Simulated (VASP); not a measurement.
# NbCu (Fm-3m) in VASP: a series of runs

NbCu is run at these levels: r2SCAN, r2SCAN50; tasks: relaxation of cell and atoms, single point.

All numbers are computed with VASP 6.6.1; they aren't measurements. Logs are shortened: lines on timing, memory, paths and dates and some standing lists are left out, and cuts for length are marked.

## (1) The cell of the first run

Symmetry: Fm-3m, No. 225, cubic system. Conventional cell: a = 5.124 Å, b = 5.124 Å, c = 5.124 Å, α = 90.00°, β = 90.00°, γ = 90.00°. Within 3.4 Å of Nb (site symmetry m-3m) lie 6 Cu at 2.56 Å. Cu (site symmetry m-3m) has 6 Nb at 2.56 Å within 3.4 Å.

## (2) Relaxation of cell and atoms, r2SCAN

POSCAR reads:

```
NbCu
1.0
    0.0000000000      2.5622100000      2.5622100000
    2.5622100000      0.0000000000      2.5622100000
    2.5622100000      2.5622100000      0.0000000000
Nb Cu
1 1
Direct
    0.0000000000      0.0000000000      0.0000000000
    0.5000000000      0.5000000000      0.5000000000
```

INCAR.step1 reads:

```
ALGO = Normal ; EDIFF = 1E-4
ENCUT = 600 ; GGA = PE
ISMEAR = -1 ; LASPH = T
LCHARG = F ; LREAL = F
LWAVE = T ; NELM = 80
PREC = Accurate ; SIGMA = 0.05
```

INCAR.step2 reads:

```
ALGO = Normal ; EDIFF = 1E-6
EDIFFG = -0.01 ; ENCUT = 600
IBRION = 2 ; ISIF = 3
ISMEAR = -1 ; ISTART = 1
LASPH = T ; LCHARG = F
LMIXTAU = T ; LREAL = F
LWAVE = F ; METAGGA = R2SCAN
NELM = 80 ; NSW = 60
PREC = Accurate ; SIGMA = 0.05
```

KPOINTS reads:

```
k-points
0
Gamma
  9 9 9
```

Potentials or basis: VASP PAW PBE potentials, release 64 (Nb_sv, Cu).

The run is started by

```bash
$ cat potpaw_PBE.64/Nb_sv/POTCAR potpaw_PBE.64/Cu/POTCAR > POTCAR
$ cp INCAR.step1 INCAR
$ mpirun -np 1 vasp_std > vasp.out
$ cp INCAR.step2 INCAR
$ mpirun -np 1 vasp_std > vasp.out
```

OUTCAR:

```text
EDIFF = 1E-6
   EDIFFG = -0.01
   ENCUT = 600
   IBRION = 2
   ISIF = 3
   ISMEAR = -1
   ISTART = 1
   LASPH = T
   LREAL = F
   METAGGA = R2SCAN
   NELM = 80
   NSW = 60
   PREC = Accurate

 ion  position               nearest neighbor table
   1  0.000  0.000  0.000-   2 2.56   2 2.56   2 2.56   2 2.56   2 2.56   2 2.56
   2  0.500  0.500  0.500-   1 2.56   1 2.56   1 2.56   1 2.56   1 2.56   1 2.56

  LATTYP: Found a face centered cubic cell.
 ALAT       =     5.1244200000

  Lattice vectors:

 A1 = (   0.0000000000,   2.5622100000,   2.5622100000)
 A2 = (   2.5622100000,   0.0000000000,   2.5622100000)
 A3 = (   2.5622100000,   2.5622100000,   0.0000000000)

Analysis of symmetry for initial positions (statically):
=====================================================================
 Subroutine PRICEL returns:
 Original cell was already a primitive cell.

 Routine SETGRP: Setting up the symmetry group for a
 face centered cubic supercell.

 Subroutine GETGRP returns: Found 48 space group operations
 (whereof 48 operations were pure point group operations)
 out of a pool of 48 trial point group operations.

The static configuration has the point symmetry O_h .

Analysis of symmetry for dynamics (positions and initial velocities):
=====================================================================
 Subroutine PRICEL returns:
 Original cell was already a primitive cell.

 Routine SETGRP: Setting up the symmetry group for a
 face centered cubic supercell.

 Subroutine GETGRP returns: Found 48 space group operations
 (whereof 48 operations were pure point group operations)
 out of a pool of 48 trial point group operations.

The dynamic configuration has the point symmetry O_h .

 Subroutine INISYM returns: Found 48 space group operations
 (whereof 48 operations are pure point group operations),
 and found     1 'primitive' translations

----------------------------------------------------------------------------------------

                                     Primitive cell

  volume of cell :      33.6414

  direct lattice vectors                    reciprocal lattice vectors
     0.000000000  2.562210000  2.562210000    -0.195144036  0.195144036  0.195144036
     2.562210000  0.000000000  2.562210000     0.195144036 -0.195144036  0.195144036
     2.562210000  2.562210000  0.000000000     0.195144036  0.195144036 -0.195144036

  length of vectors
[... 93 lines left out ...]
   NELECT =      24.0000    total number of electrons
   NUPDOWN=      -1.0000    fix difference up-down
   EMIN   =  10.00;   EMAX   =-10.00  energy-range for DOS
   EFERMI =   0.00;   METHOD = LEGACY
   ISMEAR =    -1;   SIGMA  =   0.05  broadening in eV -4-tet -1-fermi 0-gaus
   EFERMI_NEDOS =   21; number of points for ismear=-14 and -15
   IALGO  =     38    algorithm
   IMIX   =      4    mixing-type and parameters
     AMIX     =   0.40;   BMIX     =  1.00
     AMIX_MAG =   1.60;   BMIX_MAG =  1.00
  volume/ion in A,a.u.               =      16.82       113.51
  Fermi-wavevector in a.u.,A,eV,Ry     =   1.462808  2.764305 29.113827  2.139806
  Thomas-Fermi vector in A             =   2.578977
   LORBIT       =      0    0 simple, 1 ext, 2 COOP (PROOUT), +10 PAW based schemes
   METAGGA = R2SCAN    functional components
   LHFCALC =     F    Hartree Fock is set to
   AEXX    =    0.0000 exact exchange contribution
   IVDW    =     0    specifies the selected vdW correction
   LEPSILON=     F    determine dielectric tensor
   LRPA    =     F    only Hartree local field effects (RPA)
 conjugate gradient relaxation of ions
 non-spin polarized calculation
  energy-cutoff  :      600.00
  volume of cell :       33.64
 maximum number of plane-waves:      1139
 NGX is ok and might be reduce to    30

--------------------------------------- Ionic step        1  -------------------------------------------

 number of electron      24.0000009 magnetization

 Free energy of the ion-electron system (eV)
  ---------------------------------------------------
  ext. energy  EPLUGINS =         0.00000000
  ---------------------------------------------------
  free energy    TOTEN  =       -34.18242473 eV

  energy without entropy =      -34.16097628  energy(sigma->0) =      -34.17170051

------------------------ aborting loop because EDIFF is reached ----------------------------------------

  FORCE on cell =-STRESS in cart. coord.  units (eV):
  Direction    XX          YY          ZZ          XY          YZ          ZX
  --------------------------------------------------------------------------------------
  -------------------------------------------------------------------------------------
  Total       -0.6251904     -0.6251904     -0.6251904      0.0000000      0.0000000     -0.0000000
  in kB      -29.7747886    -29.7747886    -29.7747886      0.0000000      0.0000000     -0.0000000
  external PRESSURE =     -29.7747886 kB  Pullay stress =       0.0000000 kB
[... 59 lines left out ...]
--------------------------------------- Ionic step        3  -------------------------------------------

 number of electron      24.0000011 magnetization

 Free energy of the ion-electron system (eV)
  ---------------------------------------------------
  ext. energy  EPLUGINS =         0.00000000
  ---------------------------------------------------
  free energy    TOTEN  =       -34.18881246 eV

  energy without entropy =      -34.16768772  energy(sigma->0) =      -34.17825009

 E-fermi :   8.5781     XC(G=0): -13.0525

 val. band max:        8.5744079328   @ k =   0.3333   0.1111   0.0000
 cond. band min:       8.6159528092   @ k =   0.4444   0.3333   0.1111
 fundamental gap:      0.0415448764
 Fermi energy:         8.5781254822

 k-point     1 :       0.0000    0.0000    0.0000
  band No.  band energies     occupation
      1     -48.3336      2.00000
      2     -23.5539      2.00000
      3     -23.5539      2.00000
      4     -23.5539      2.00000
      5       1.0579      2.00000
      6       4.0087      2.00000
[... 433 lines left out ...]
      3     -23.6298      2.00000
      4     -23.6298      2.00000
      5       3.5497      2.00000
      6       3.9214      2.00000
[... 8 lines left out ...]
     15      11.6170      0.00000
     16      13.8050      0.00000

 [... further k-points ...]

------------------------ aborting loop because EDIFF is reached ----------------------------------------

  FORCE on cell =-STRESS in cart. coord.  units (eV):
  Direction    XX          YY          ZZ          XY          YZ          ZX
  --------------------------------------------------------------------------------------
  -------------------------------------------------------------------------------------
  Total       -0.0091552     -0.0091552     -0.0091552      0.0000000     -0.0000000     -0.0000000
  in kB       -0.4449001     -0.4449001     -0.4449001      0.0000000     -0.0000000     -0.0000000
  external PRESSURE =      -0.4449001 kB  Pullay stress =       0.0000000 kB
[... 17 lines left out ...]
  FREE ENERGIE OF THE ION-ELECTRON SYSTEM (eV)
  ---------------------------------------------------
  free  energy   TOTEN  =       -34.1888124593 eV

  energy  without entropy=      -34.1676877164  energy(sigma->0) =      -34.17825009

 reached required accuracy - stopping structural energy minimisation
```

OSZICAR.step1:

```text
N       E                     dE             d eps       ncg     rms          rms(c)
DAV:   1     0.222829748862E+03    0.22283E+03   -0.13967E+04  1128   0.233E+03
DAV:   2     0.536765942843E+00   -0.22229E+03   -0.21860E+03  1248   0.505E+02
DAV:   3    -0.138050029440E+02   -0.14342E+02   -0.13645E+02  1744   0.133E+02
DAV:   4    -0.145488788380E+02   -0.74388E+00   -0.74225E+00  1640   0.251E+01
DAV:   5    -0.145687457763E+02   -0.19867E-01   -0.19860E-01  1744   0.367E+00    0.131E+01
DAV:   6    -0.150383860895E+02   -0.46964E+00   -0.42510E+01  1152   0.159E+02    0.942E+00
DAV:   7    -0.124835834929E+02    0.25548E+01   -0.97850E+00  1264   0.632E+01    0.148E+00
DAV:   8    -0.125573167418E+02   -0.73733E-01   -0.14090E+00  2088   0.164E+01    0.282E+00
DAV:   9    -0.124979061277E+02    0.59411E-01   -0.87440E-01  1584   0.212E+01    0.121E+00
DAV:  10    -0.124806141189E+02    0.17292E-01   -0.14309E-01  1368   0.893E+00    0.395E-01
DAV:  11    -0.124790071951E+02    0.16069E-02   -0.18670E-02  1696   0.263E+00    0.242E-01
DAV:  12    -0.124780959172E+02    0.91128E-03   -0.29226E-03  1880   0.113E+00    0.468E-02
DAV:  13    -0.124780883111E+02    0.76061E-05   -0.70567E-04  1616   0.380E-01
   1 F= -.12478088E+02 E0= -.12465442E+02  d E =-.252928E-01
```

Wall time 2.7 min (1 thread of AMD EPYC 9R45 (Zen 5), shared host); peak memory 0.17 GiB.

What came out:

```
Free energy                           : -34.1888 eV
Relaxed volume                        : 16.48 Å³/atom
Relaxed cell                          : a = 3.599 Å, b = 3.599 Å, c = 3.599 Å, α = 60.00°, β = 60.00°, γ = 60.00°
Space group after relaxing (to 0.1 Å) : Fm-3m (No. 225)
Energy gained by relaxing             : 3.2 meV/atom
Ionic steps                           : 3
Pressure after relaxing               : 0.0 GPa
Band gap on the k mesh                : zero (bands 12 and 13 overlap by 2.11 eV)
```

Step by step:
| step | energy change (eV) | largest force (eV/Å) | pressure (GPa) | volume (Å³) |
| --- | --- | --- | --- | --- |
| 1 | 0.0000 | 0.0000 | -2.98 | 33.64 |
| 2 | 0.0041 | 0.0000 | 4.19 | 32.14 |
| 3 | -0.0064 | 0.0000 | -0.04 | 32.97 |

Final structure:
```cif
data_structure
_symmetry_space_group_name_H-M 'P 1'
_symmetry_Int_Tables_number 1
_cell_length_a 3.5992
_cell_length_b 3.5992
_cell_length_c 3.5992
_cell_angle_alpha 60.000
_cell_angle_beta 60.000
_cell_angle_gamma 60.000
_cell_volume 32.97
loop_
_atom_site_label
_atom_site_type_symbol
_atom_site_fract_x
_atom_site_fract_y
_atom_site_fract_z
_atom_site_occupancy
Nb1 Nb 0.00000 0.00000 0.00000 1
Cu1 Cu 0.50000 0.50000 0.50000 1
```

Caveat: the PAW data sets were made with another functional, which shifts forces and pressure a little.

## (3) Single point, r2SCAN50

POSCAR is that of step 2.

INCAR.step1 reads:

```
ALGO = Normal
EDIFF = 1E-5
ENCUT = 670
GGA = PE
GGA_COMPAT = False
ISIF = 2
ISMEAR = -1
LASPH = True
LCHARG = False
LREAL = False
LWAVE = True
NBANDS = 23
NELM = 120
PREC = Accurate
SIGMA = 0.05
```

INCAR.step2 reads:

```
AEXX = 0.5
ALGO = Normal
EDIFF = 1E-6
ENCUT = 670
GGA_COMPAT = False
ISIF = 2
ISMEAR = -1
ISTART = 1
LASPH = True
LCHARG = False
LHFCALC = True
LMIXTAU = True
LREAL = False
LWAVE = False
METAGGA = R2SCAN
NBANDS = 23
NELM = 120
PREC = Accurate
PRECFOCK = Normal
SIGMA = 0.05
```

KPOINTS reads:

```
k-points
0
Gamma
  5 5 5
```

Potentials or basis: VASP PAW PBE potentials, release 64 (Nb_sv, Cu_sv_GW).

The run is started by

```bash
$ cat potpaw_PBE.64/Nb_sv/POTCAR potpaw_PBE.64/Cu_sv_GW/POTCAR > POTCAR
$ cp INCAR.step1 INCAR
$ mpirun -np 1 vasp_std > vasp.out
$ cp INCAR.step2 INCAR
$ mpirun -np 1 vasp_std > vasp.out
```

Wall time 81 min (1 thread of Intel Xeon Platinum 8375C at 2.90GHz (Ice Lake), shared host); peak memory 0.22 GiB.

It converged, with:

| Item | Value |
| --- | --- |
| Free energy | -29.5367 eV |
| Pressure | -9.6 GPa |
| Band gap on the k mesh | zero (bands 16 and 17 overlap by 4.12 eV) |

Levels at points of the mesh, in eV from the Fermi level:
```csv
k point,band 12,band 13,band 14,band 15,band 16,band 17,band 18,band 19,band 20,band 21
"(0.00, 0.00, 0.00)",-7.54,-7.54,-7.54,2.56,2.56,2.56,3.93,3.93,11.51,11.65
```

Caveat: the k points lie up to 0.42 Å⁻¹ apart, too coarse for converged energies and pressures of a metal; the PAW data sets were made with another functional, which shifts forces and pressure a little.

The gap in the log of VASP goes by the Fermi energy; the results here count the filled bands.